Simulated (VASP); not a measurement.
Li, 1 atom in the cell. It takes space group Im-3m (No. 229, cubic). Conventional cell: a = 3.365 Å, b = 3.365 Å, c = 3.365 Å, α = 90.00°, β = 90.00°, γ = 90.00°. Li (site symmetry m-3m) has 14 Li at 2.91 to 3.36 Å within 3.8 Å. 

* Program: VASP 6.6.1
* Task: single point
* Functional: LDA
* Potentials or basis: VASP PAW LDA potentials, release 64 (Li_sv)
* Cutoff: 520 eV
* k mesh: 16 × 16 × 16
* Occupations: methfessel-paxton, width 0.05 eV
* Spin: no spin polarisation
* Dipole correction: no
* Further INCAR settings: ALGO = Normal; EDIFF = 1e-06; NBANDS = 8

Potentials or basis: VASP PAW LDA potentials, release 64 (Li_sv).

The run is started by

```console
$ cat potpaw_LDA.64/Li_sv/POTCAR > POTCAR
$ mpirun -np 1 vasp_std > vasp.out
```

Hardware: 1 thread of Intel Xeon 8259CL, on a shared host.

Task: Estimate the wall time of this run.

Result: Run time: 19 s on 1 thread of Intel Xeon 8259CL, with other jobs on the host, peak memory 0.13 GiB. Counts: scf iterations 9, k points 145.
